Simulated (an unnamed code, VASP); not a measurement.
## One calculation of Al2InN3, two programs

INCAR

```
SYSTEM = Al2InN3
ALGO = Normal
EDIFF = 1E-6
EDIFFG = -0.01
ENCUT = 600
GGA = PE
IBRION = 2
ISIF = 3
ISMEAR = 0
LASPH = .True.
LCHARG = .False.
LREAL = .False.
LWAVE = .False.
NELM = 60
NSW = 100
PREC = Accurate
SIGMA = 0.02
```

Contents of KPOINTS:

```
k-points
0
Gamma
  6 6 6
  0 0 0
```

POSCAR

```
Al2InN3
1.0
    4.9210552137     -2.8287374271      0.0000000000
    4.9210552137      2.8287374271      0.0000000000
    0.0000000000      0.0000000000      5.2511076616
Al In N
4 2 6
Direct
    0.1648901852      0.4917784244      0.5002480112
    0.5082215756      0.8351098148      0.5002480112
    0.8351098148      0.5082215756      0.0002480112
    0.4917784244      0.1648901852      0.0002480112
    0.8218895951      0.1781104049      0.4962031536
    0.1781104049      0.8218895951      0.9962031536
    0.8334997623      0.5367697652      0.3642212774
    0.4632302348      0.1665002377      0.3642212774
    0.2015585162      0.7984414838      0.4148582692
    0.7984414838      0.2015585162      0.9148582692
    0.1665002377      0.4632302348      0.8642212774
    0.5367697652      0.8334997623      0.8642212774
```

Input for the unnamed code:

```yaml
crystal:
  lattice:
    - [4.921055218, -2.8287374302, 0.0]
    - [4.921055218, 2.8287374302, 0.0]
    - [0.0, 0.0, 5.2511076662]
  atoms:
    - { symbol: Al, position: [0.1648901848, 0.4917784257, 0.5002480123] }
    - { symbol: Al, position: [0.5082215743, 0.8351098152, 0.5002480123] }
    - { symbol: Al, position: [0.8351098152, 0.5082215743, 0.0002480123] }
    - { symbol: Al, position: [0.4917784257, 0.1648901848, 0.0002480123] }
    - { symbol: In, position: [0.8218895933, 0.1781104067, 0.4962031498] }
    - { symbol: In, position: [0.1781104067, 0.8218895933, 0.9962031498] }
    - { symbol: "N", position: [0.8334997623, 0.5367697654, 0.3642212786] }
    - { symbol: "N", position: [0.4632302346, 0.1665002377, 0.3642212786] }
    - { symbol: "N", position: [0.2015585155, 0.7984414845, 0.4148582683] }
    - { symbol: "N", position: [0.7984414845, 0.2015585155, 0.9148582683] }
    - { symbol: "N", position: [0.1665002377, 0.4632302346, 0.8642212786] }
    - { symbol: "N", position: [0.5367697654, 0.8334997623, 0.8642212786] }
basis:
  ecutwfc: 420
kpoints:
  mp_grid: { grid: [6, 6, 6] }
hamiltonian:
  xc: pbe
scf:
  occupations: { method: gaussian, width: 0.02 }
output:
  forces: true
  stress: true
  eigenvalues: true
relax:
  adjacent_minimum: "off"
  f_tol: 0.01
  max_steps: 80
  cell: { stress_tol: 0.05 }
```

Alike in both runs: task relaxation of cell and atoms; functional PBE; k mesh 6 × 6 × 6; occupations gaussian, width 0.02 eV; no spin polarisation.

|  | VASP | unnamed code |
| --- | --- | --- |
| version | VASP 6.6.1 | unnamed code |
| potentials or method | VASP PAW PBE potentials, release 64 (Al, In_d, N) | scalar-relativistic, plane waves, PAW |
| plane-wave cutoff (eV) | 600 | 420 |
| valence electrons in the cell | 68 | 68 |

The unnamed code gave:

- gap on the k mesh at the Fermi level, each at its own relaxed structure (eV): 2.16
- relaxed volume (Å³/atom): 12.17
- relaxed length of the cell vector where the two differ most in proportion (Å): 5.672

Q: Estimate VASP's values.

A: gap on the k mesh at the Fermi level, each at its own relaxed structure (eV): 2.17; relaxed volume (Å³/atom): 12.15; relaxed length of the cell vector where the two differ most in proportion (Å): 5.670.

Run times:

|  | unnamed code | VASP |
| --- | --- | --- |
| wall time | 175 s | not given |
| run on | 1 thread | 1 core |
| processor | Intel Xeon at 2.5 GHz (Skylake/Cascade Lake) | virtual AMD Turin |
| launch command | `dft run input.yaml --threads 1 --pin off --max-ram 2560MiB --backend cpu --events-out ev --progress --plain --runs-dir out` | `mpirun -np 1 vasp_std > vasp.out` |

Each time is that of a single run on a shared host, so it is rough. The unnamed code's time covers its whole relaxation, of 4 steps. The unnamed code was a development build.
